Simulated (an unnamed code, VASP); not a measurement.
## WSe2: VASP beside the unnamed code

File POSCAR:

```
WSe2
1.0
    3.2676534584      0.0000000000      0.0000000000
   -1.6338267292      2.8298709058      0.0000000000
    0.0000000000      0.0000000000     24.7600000000
Se W
2 1
Direct
    0.6666666667      0.3333333333      0.2916385132
    0.6666666667      0.3333333333      0.4270362318
    0.3333333333      0.6666666667      0.3593196994
```

INCAR.step1

```
SYSTEM = WSe2
ALGO = Normal
DIPOL = 0.5 0.5 0.359
EDIFF = 1E-5
ENCUT = 440
GGA = PE
GGA_COMPAT = .FALSE.
IDIPOL = 3
ISMEAR = 0
LASPH = .TRUE.
LCHARG = .FALSE.
LDIPOL = .TRUE.
LREAL = .FALSE.
LWAVE = .TRUE.
NBANDS = 20
NELM = 120
NELMDL = -8
PREC = Accurate
SIGMA = 0.04
```

Contents of INCAR.step2:

```
SYSTEM = WSe2
ALGO = Normal
BPARAM = 11.95
CPARAM = 0.0093
DIPOL = 0.5 0.5 0.359
EDIFF = 1E-6
ENCUT = 440
GGA_COMPAT = .FALSE.
IDIPOL = 3
ISIF = 2
ISMEAR = 0
ISTART = 1
IVDW_NL = 2
LASPH = .TRUE.
LCHARG = .FALSE.
LDIPOL = .TRUE.
LMIXTAU = .TRUE.
LREAL = .FALSE.
LUSE_VDW = .TRUE.
LWAVE = .FALSE.
METAGGA = R2SCAN
NBANDS = 20
NELM = 120
PREC = Accurate
SIGMA = 0.04
```

File KPOINTS:

```
k-points
0
G
  12 12 1
  0 0 0
```

Input for the unnamed code:

```yaml
crystal:
  lattice:
    - [3.2676534584, 0.0, 0.0]
    - [-1.6338267292, 2.8298709058, 0.0]
    - [0.0, 0.0, 24.76]
  atoms:
    - { symbol: Se, position: [0.6666666667, 0.3333333333, 0.2916385132] }
    - { symbol: W, position: [0.3333333333, 0.6666666667, 0.3593196994] }
    - { symbol: Se, position: [0.6666666667, 0.3333333333, 0.4270362318] }
basis:
  ecutwfc: 500
kpoints:
  mp_grid: { grid: [12, 12, 1] }
hamiltonian:
  xc: r2scan
  dispersion: rvv10
  pseudopotentials: { kind: paw, paw: { folder: soft_1 } }
scf:
  occupations: { method: gaussian, width: 0.04 }
  n_extra_bands: 7
  max_iter: 160
output:
  forces: true
  eigenvalues: true
  write_density: true
  write_potential: true
  elf: true
  volumetric_format: npy
efield:
  axis: 3
  dipole_correction: true
```

Alike in both runs: task single point; functional r2SCAN; dispersion rVV10; k mesh 12 × 12 × 1; occupations gaussian, width 0.04 eV; no spin polarisation.

```csv
,VASP,unnamed code
version,VASP 6.6.1,unnamed code
potentials or method,"VASP PAW PBE potentials, release 64 (Se, W_sv)","scalar-relativistic, plane waves, PAW"
plane-wave cutoff (eV),440,500
valence electrons in the cell,26,46
```

|  | VASP | unnamed code | unnamed code less VASP |
| --- | --- | --- | --- |
| gap on the k mesh at the Fermi level (eV) | 1.83 | 1.83 | +0.002 |
| least direct gap on the mesh (eV) | 1.83 | 1.84 | +0.004 |
| rms of the force components (eV/Å) | 0.037 | 0.007 | -0.0301 |

VASP's potentials were made for PBE, not for r2SCAN. VASP's potentials hold 26 valence electrons a cell and the unnamed code's 46, so a difference there can come from the potentials and not from the codes. The unnamed code's warnings: xc potential rough in thin density.

Neither program's run includes spin-orbit coupling.

How long it took:

|  | VASP | unnamed code |
| --- | --- | --- |
| wall time | not given | 17 s |
| run on | 1 core | 2 threads |
| processor | Intel Xeon 8259CL | Intel Xeon 6975P-C (Granite Rapids) |
| launch command | `mpirun -np 1 vasp_std > vasp.out` | `dft run input.yaml --threads 2 --pin off --max-ram 5120MiB --backend cpu --events-out ev --progress --plain --runs-dir out` |

Each time is that of a single run on a shared host, so it is rough. A time includes anything else that the run computed. The unnamed code was a development build.
